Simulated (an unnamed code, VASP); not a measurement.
**One calculation of Pd2PtSe6, two programs**

```
CELL_PARAMETERS angstrom
6.58136 0.00000 0.00000
-3.29068 5.69962 0.00000
0.00000 0.00000 5.04709
ATOMIC_POSITIONS crystal
Pd 0.66667 0.33333 0.00000
Pd 0.33333 0.66667 0.00000
Pt 0.00000 0.00000 0.00000
Se 0.00000 0.33104 0.25506
Se 0.66896 0.66896 0.25506
Se 0.33104 0.00000 0.25506
Se 0.33104 0.33104 0.74494
Se 0.00000 0.66896 0.74494
Se 0.66896 0.00000 0.74494
```

Alike in both runs: task relaxation of cell and atoms; functional PBE; k mesh 6 × 6 × 8; occupations gaussian, width 0.1 eV; no spin polarisation.

|  | VASP | unnamed code |
| --- | --- | --- |
| version | VASP 6.6.1 | unnamed code |
| potentials or method | VASP PAW PBE potentials, release 64 (Pd, Pt, Se) | scalar-relativistic, plane waves, PAW |
| plane-wave cutoff (eV) | 600 | 420 |
| valence electrons in the cell | 66 | 150 |

|  | VASP | unnamed code | unnamed code less VASP |
| --- | --- | --- | --- |
| gap on the k mesh at the Fermi level, each at its own relaxed structure (eV) | none | none | - |
| relaxed volume (Å³/atom) | 20.94 | 20.95 | +0.007 |
| relaxed length of the cell vector where the two differ most in proportion (Å) | 5.027 | 5.032 | +0.0045 |

A gap of «none» marks a metal or a gap that the smearing closes. VASP's potentials hold 66 valence electrons a cell and the unnamed code's 150, so a difference there can come from the potentials and not from the codes.

Neither program's run includes spin-orbit coupling.

How long it took:

|  | VASP | unnamed code |
| --- | --- | --- |
| wall time | not given | 240 s |
| run on | 1 core | 1 thread |
| processor | Intel Xeon 6975P-C (Granite Rapids) | Intel Xeon at 2.7 GHz |
| launch command | `mpirun -np 1 vasp_std > vasp.out` | `dft run input.yaml --threads 1 --pin off --max-ram 2560MiB --backend cpu --events-out ev --progress --plain --runs-dir out` |

Each time is that of a single run on a shared host, so it is rough. The unnamed code's time covers its whole relaxation, of 5 steps. The unnamed code was a development build. These times show the scale of the cost.
